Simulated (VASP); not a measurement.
# CdCo2Se3 (I4/mmm) in VASP: single point with PBE

Aim: the single point of CdCo2Se3 with PBE.

Program: VASP 6.6.1. These are calculated values, not measurements. Logs are shortened: lines on timing, memory, paths and dates and some standing lists are left out, and cuts for length are marked.

### 1 The cell of the first run

It takes space group I4/mmm (No. 139, tetragonal). The conventional cell has a = 4.331 Å, b = 4.331 Å, c = 13.422 Å, α = 90.00°, β = 90.00°, γ = 90.00°. Within 4.0 Å of Cd (site symmetry 4/mmm) lie 12 Se at 3.06 to 3.99 Å and 8 Co at 3.87 Å. Co (site symmetry 4mm) has 5 Se at 2.36 to 2.38 Å within 3.1 Å. Within 3.1 Å of Se (site symmetry -4m2) lie 4 Co at 2.38 Å and 4 Se at 3.06 Å. Within 3.1 Å of Se (site symmetry 4/mmm) lie 2 Co at 2.36 Å and 4 Cd at 3.06 Å.

### 2 Single point, PBE (20.98 Å³/atom)

Contents of INCAR:

```
ALGO = Normal ; EDIFF = 1E-6
ENCUT = 520 ; GGA = PE
ISIF = 2 ; ISMEAR = 0
LASPH = True ; LCHARG = False
LREAL = False ; LWAVE = False
NBANDS = 33 ; NELM = 60
PREC = Accurate ; SIGMA = 0.1
```

Contents of KPOINTS:

```
k-points
0
Gamma
  10 10 10
```

Contents of POSCAR:

```
CdCo2Se3
1.0
   -2.1655677435      2.1655677435      6.7110128911
    2.1655677435     -2.1655677435      6.7110128911
    2.1655677435      2.1655677435     -6.7110128911
Cd Co Se
1 2 3
Direct
    0.0000000000      0.0000000000      0.0000000000
    0.6759470339      0.6759470339      0.0000000000
    0.3240529661      0.3240529661      0.0000000000
    0.7500000000      0.2500000000      0.5000000000
    0.2500000000      0.7500000000      0.5000000000
    0.5000000000      0.5000000000      0.0000000000
```

Potentials or basis: VASP PAW PBE potentials, release 64 (Cd, Co, Se).

Command:

```console
$ cat potpaw_PBE.64/Cd/POTCAR potpaw_PBE.64/Co/POTCAR potpaw_PBE.64/Se/POTCAR > POTCAR
$ mpirun -np 1 vasp_std > vasp.out
```

OUTCAR:

```text
EDIFF = 1E-6
   ENCUT = 520
   GGA = PE
   ISIF = 2
   ISMEAR = 0
   LASPH = True
   LREAL = False
   NELM = 60
   PREC = Accurate

 ion  position               nearest neighbor table
   1  0.000  0.000  0.000-   6 3.06   6 3.06   6 3.06   6 3.06
   2  0.676  0.676  0.000-   6 2.36   4 2.38   5 2.38   4 2.38   5 2.38
   3  0.324  0.324  0.000-   6 2.36   5 2.38   4 2.38   5 2.38   4 2.38
   4  0.750  0.250  0.500-   2 2.38   3 2.38   3 2.38   2 2.38
   5  0.250  0.750  0.500-   2 2.38   3 2.38   3 2.38   2 2.38
   6  0.500  0.500  0.000-   2 2.36   3 2.36   1 3.06   1 3.06   1 3.06   1 3.06

  LATTYP: Found a body centered tetragonal cell.
 ALAT       =     4.3311354870
 C/A-ratio  =     3.0989623443

  Lattice vectors:

 A1 = (  -2.1655677435,   2.1655677435,   6.7110128911)
 A2 = (   2.1655677435,  -2.1655677435,   6.7110128911)
 A3 = (   2.1655677435,   2.1655677435,  -6.7110128911)

Analysis of symmetry for initial positions (statically):
=====================================================================
 Subroutine PRICEL returns:
 Original cell was already a primitive cell.

 Routine SETGRP: Setting up the symmetry group for a
 body centered tetragonal supercell.

 Subroutine GETGRP returns: Found 16 space group operations
 (whereof 16 operations were pure point group operations)
 out of a pool of 16 trial point group operations.

The static configuration has the point symmetry D_4h.

Analysis of symmetry for dynamics (positions and initial velocities):
=====================================================================
 Subroutine PRICEL returns:
 Original cell was already a primitive cell.

 Routine SETGRP: Setting up the symmetry group for a
 body centered tetragonal supercell.

 Subroutine GETGRP returns: Found 16 space group operations
 (whereof 16 operations were pure point group operations)
 out of a pool of 16 trial point group operations.

The dynamic configuration has the point symmetry D_4h.

 Subroutine INISYM returns: Found 16 space group operations
 (whereof 16 operations are pure point group operations),
 and found     1 'primitive' translations

----------------------------------------------------------------------------------------

                                     Primitive cell

  volume of cell :     125.8901

  direct lattice vectors                    reciprocal lattice vectors
    -2.165567744  2.165567744  6.711012891     0.000000000  0.230886335  0.074504402
     2.165567744 -2.165567744  6.711012891     0.230886335  0.000000000  0.074504402
     2.165567744  2.165567744 -6.711012891     0.230886335  0.230886335  0.000000000

  length of vectors
     7.376792076  7.376792076  7.376792076     0.242609575  0.242609575  0.326522587

  position of ions in fractional coordinates (direct lattice)
     0.000000000  0.000000000  0.000000000
     0.675947034  0.675947034  0.000000000
     0.324052966  0.324052966  0.000000000
     0.750000000  0.250000000  0.500000000
     0.250000000  0.750000000  0.500000000
     0.500000000  0.500000000  0.000000000

  ion indices of the primitive-cell ions
   primitive index   ion index
                 1           1
                 2           2
                 3           3
                 4           4
                 5           5
                 6           6

----------------------------------------------------------------------------------------

 KPOINTS: k-points

Automatic generation of k-mesh.
 Grid dimensions read from file:
 generate k-points for:   10   10   10

 Generating k-lattice:

  Cartesian coordinates                     Fractional coordinates (reciprocal lattice)
     0.000000000  0.023088634  0.007450440     0.100000000  0.000000000 -0.000000000
     0.023088634  0.000000000  0.007450440     0.000000000  0.100000000 -0.000000000
     0.023088634  0.023088634  0.000000000     0.000000000  0.000000000  0.100000000

  Length of vectors
     0.024260957  0.024260957  0.032652259

  Shift w.r.t. Gamma in fractional coordinates (k-lattice)
     0.000000000  0.000000000  0.000000000

 Subroutine IBZKPT returns following result:
 ===========================================

 Found    102 irreducible k-points:

 Following reciprocal coordinates:
            Coordinates               Weight
  0.000000  0.000000  0.000000      1.000000
  0.100000 -0.000000  0.000000      8.000000
  0.200000 -0.000000  0.000000      8.000000
  0.300000  0.000000  0.000000      8.000000
  0.400000  0.000000  0.000000      8.000000
  0.500000  0.000000  0.000000      4.000000
[... 16 lines left out ...]
  0.300000  0.300000  0.000000      8.000000
  0.400000  0.300000  0.000000     16.000000
 [... further k-points ...]
   k-points           NKPTS =    102   k-points in BZ     NKDIM =    102   number of bands    NBANDS=     33
   number of dos      NEDOS =    301   number of ions     NIONS =      6
   total plane-waves  NPLWV = 175616
   dimension x,y,z NGX =    56 NGY =   56 NGZ =   56
   dimension x,y,z NGXF=   112 NGYF=  112 NGZF=  112
   ions per type =               1   2   3
   NGX,Y,Z   is equivalent  to a cutoff of  12.62, 12.62, 12.62 a.u.
   NGXF,Y,Z  is equivalent  to a cutoff of  25.24, 25.24, 25.24 a.u.
 SYSTEM =  unknown system
   PREC   = accura    normal or accurate (medium, high low for compatibility)
   ISTART =      0    job   : 0-new  1-cont  2-samecut
   ICHARG =      2    charge: 1-file 2-atom 10-const
   ISPIN  =      1    spin polarized calculation?
   LNONCOLLINEAR =      F non collinear calculations
   LSORBIT =      F    spin-orbit coupling
   LASPH  =      T    aspherical Exc in radial PAW
   ENCUT  =  520.0 eV  38.22 Ry    6.18 a.u.  13.72 13.72 13.72*2*pi/ulx,y,z
   NELM   =     60;   NELMIN=  2; NELMDL= -5     # of ELM steps
   EDIFF  = 0.1E-05   stopping-criterion for ELM
   LREAL  =      F    real-space projection
   EDIFFG = 0.1E-04   stopping-criterion for IOM
   NSW    =      0    number of steps for IOM
   IBRION =     -1    ionic relax: 0-MD 1-quasi-New 2-CG
   NFREE  =      0    steps in history (QN), initial steepest desc. (CG)
   ISIF   =      2    stress and relaxation
   ISYM   =      2    0-nonsym 1-usesym 2-fastsym
   POTIM  = 0.5000    time-step for ionic-motion
   TEBEG  =    0.0;   TEEND  =   0.0 temperature during run
   PSTRESS=    0.0 pullay stress
   NELECT =      48.0000    total number of electrons
   NUPDOWN=      -1.0000    fix difference up-down
   EMIN   =  10.00;   EMAX   =-10.00  energy-range for DOS
   EFERMI =   0.00;   METHOD = LEGACY
   ISMEAR =     0;   SIGMA  =   0.10  broadening in eV -4-tet -1-fermi 0-gaus
   EFERMI_NEDOS =   21; number of points for ismear=-14 and -15
   IALGO  =     38    algorithm
   IMIX   =      4    mixing-type and parameters
     AMIX     =   0.40;   BMIX     =  1.00
     AMIX_MAG =   1.60;   BMIX_MAG =  1.00
  volume/ion in A,a.u.               =      20.98       141.59
  Fermi-wavevector in a.u.,A,eV,Ry     =   1.187111  2.243315 19.173776  1.409233
  Thomas-Fermi vector in A             =   2.323269
   LORBIT       =      0    0 simple, 1 ext, 2 COOP (PROOUT), +10 PAW based schemes
   GGA     = PE    functional components
   LHFCALC =     F    Hartree Fock is set to
   AEXX    =    0.0000 exact exchange contribution
   IVDW    =     0    specifies the selected vdW correction
   LEPSILON=     F    determine dielectric tensor
   LRPA    =     F    only Hartree local field effects (RPA)
 non-spin polarized calculation
 Gauss-broadening in eV      SIGMA  =   0.10
  energy-cutoff  :      520.00
  volume of cell :      125.89
 maximum number of plane-waves:      3436
   NGX = 27   NGY = 27   NGZ = 27

 number of electron      47.9999997 magnetization

 Free energy of the ion-electron system (eV)
  ---------------------------------------------------
  ext. energy  EPLUGINS =         0.00000000
  ---------------------------------------------------
  free energy    TOTEN  =       -25.54207391 eV

  energy without entropy =      -25.51804348  energy(sigma->0) =      -25.53005869

 E-fermi :   4.2332     XC(G=0): -10.0435

 val. band max:        4.2318403881   @ k =   0.4000   0.2000   0.0000
 cond. band min:       4.2359629897   @ k =  -0.1000   0.3000   0.1000
 fundamental gap:      0.0041226016
 Fermi energy:         4.2331832848

 k-point     1 :       0.0000    0.0000    0.0000
  band No.  band energies     occupation
      1     -10.8489      2.00000
      2      -9.1175      2.00000
      3      -8.0018      2.00000
      4      -4.1088      2.00000
      5      -4.0711      2.00000
      6      -4.0575      2.00000
[... 25 lines left out ...]
     32       9.9714      0.00000
     33       9.9714      0.00000

 k-point     2 :       0.1000   -0.0000    0.0000
  band No.  band energies     occupation
      1     -10.7918      2.00000
      2      -9.1022      2.00000
      3      -8.0864      2.00000
      4      -4.1046      2.00000
      5      -4.0847      2.00000
      6      -4.0642      2.00000
[... 25 lines left out ...]
     32       9.9464      0.00000
     33      10.0754      0.00000

 k-point     3 :       0.2000   -0.0000    0.0000
  band No.  band energies     occupation
      1     -10.6236      2.00000
      2      -9.0617      2.00000
      3      -8.3264      2.00000
      4      -4.1195      2.00000
      5      -4.1060      2.00000
      6      -4.0805      2.00000
[... 25 lines left out ...]
     32       9.7214      0.00000
     33       9.7738      0.00000

 k-point     4 :       0.3000    0.0000    0.0000
  band No.  band energies     occupation
      1     -10.3535      2.00000
      2      -9.0153      2.00000
      3      -8.6801      2.00000
      4      -4.1612      2.00000
      5      -4.1364      2.00000
      6      -4.0981      2.00000
[... 25 lines left out ...]
     32       9.3193      0.00000
     33       9.4165      0.00000

 k-point     5 :       0.4000    0.0000    0.0000
  band No.  band energies     occupation
      1      -9.9976      2.00000
      2      -9.1488      2.00000
      3      -8.9305      2.00000
      4      -4.1939      2.00000
      5      -4.1708      2.00000
      6      -4.1111      2.00000
[... 604 lines left out ...]
 k-point    22 :      -0.2000    0.2000    0.0000
  band No.  band energies     occupation
      1     -10.4211      2.00000
      2      -9.0089      2.00000
      3      -8.5251      2.00000
      4      -4.1664      2.00000
      5      -4.0896      2.00000
      6      -4.0699      2.00000
[... 25 lines left out ...]
     32       9.3896      0.00000
     33      10.5072      0.00000

 k-point    23 :       0.3000    0.3000    0.0000
  band No.  band energies     occupation
      1      -9.9346      2.00000
      2      -8.9870      2.00000
      3      -8.9033      2.00000
      4      -4.1521      2.00000
      5      -4.0876      2.00000
      6      -4.0769      2.00000
[... 25 lines left out ...]
     32      10.3035      0.00000
     33      10.7971      0.00000

 k-point    24 :       0.4000    0.3000    0.0000
  band No.  band energies     occupation
      1      -9.6619      2.00000
      2      -9.1247      2.00000
      3      -8.9548      2.00000
      4      -4.1239      2.00000
      5      -4.0924      2.00000
      6      -4.0766      2.00000
[... 25 lines left out ...]
     32      10.4365      0.00000
     33      11.2012      0.00000

 [... further k-points ...]

------------------------ aborting loop because EDIFF is reached ----------------------------------------

  FORCE on cell =-STRESS in cart. coord.  units (eV):
  Direction    XX          YY          ZZ          XY          YZ          ZX
  --------------------------------------------------------------------------------------
  -------------------------------------------------------------------------------------
  Total       -1.5355104     -1.5355104     -1.4866687      0.0000000     -0.0000000     -0.0000000
  in kB      -19.5421228    -19.5421228    -18.9205243      0.0000000     -0.0000000     -0.0000000
  external PRESSURE =     -19.3349233 kB  Pullay stress =       0.0000000 kB

 VOLUME and BASIS-vectors are now :
 -----------------------------------------------------------------------------
  energy-cutoff  :      520.00
  volume of cell :      125.89
      direct lattice vectors                 reciprocal lattice vectors
    -2.165567744  2.165567744  6.711012891     0.000000000  0.230886335  0.074504402
     2.165567744 -2.165567744  6.711012891     0.230886335  0.000000000  0.074504402
     2.165567744  2.165567744 -6.711012891     0.230886335  0.230886335  0.000000000

 POSITION                                       TOTAL-FORCE (eV/Angst)
 -----------------------------------------------------------------------------------
      0.00000      0.00000      0.00000        -0.000000     -0.000000      0.000000
      0.00000      0.00000      9.07258        -0.000000     -0.000000     -0.003583
      0.00000      0.00000      4.34945         0.000000      0.000000      0.003583
      0.00000      2.16557      3.35551        -0.000000     -0.000000     -0.000000
      2.16557      0.00000      3.35551        -0.000000     -0.000000     -0.000000
      0.00000      0.00000      6.71101        -0.000000     -0.000000      0.000000
 -----------------------------------------------------------------------------------
    total drift:                               -0.000000     -0.000000      0.000000

  FREE ENERGIE OF THE ION-ELECTRON SYSTEM (eV)
  ---------------------------------------------------
  free  energy   TOTEN  =       -25.5420739107 eV

  energy  without entropy=      -25.5180434766  energy(sigma->0) =      -25.53005869
```

Run time: 10 min. Hardware: 1 thread of Intel Xeon 6975P-C (Granite Rapids), shared host; peak memory 0.7 GiB.

Results:

```
Free energy            : -25.5421 eV
Pressure               : -1.9 GPa
Largest force          : 0.004 eV/Å
Band gap on the k mesh : zero (bands 24 and 25 overlap by 0.98 eV)
```

Forces on the atoms (eV/Å):
```
Cd   0.000  0.000  0.000
Co   0.000  0.000 -0.004
Co   0.000  0.000  0.004
Se   0.000  0.000  0.000
Se   0.000  0.000  0.000
Se   0.000  0.000  0.000
```

Caveat: the run has no spin polarisation. With open d or f shells a metallic result of PBE can be an artefact of self-interaction; +U or a hybrid may open a gap.
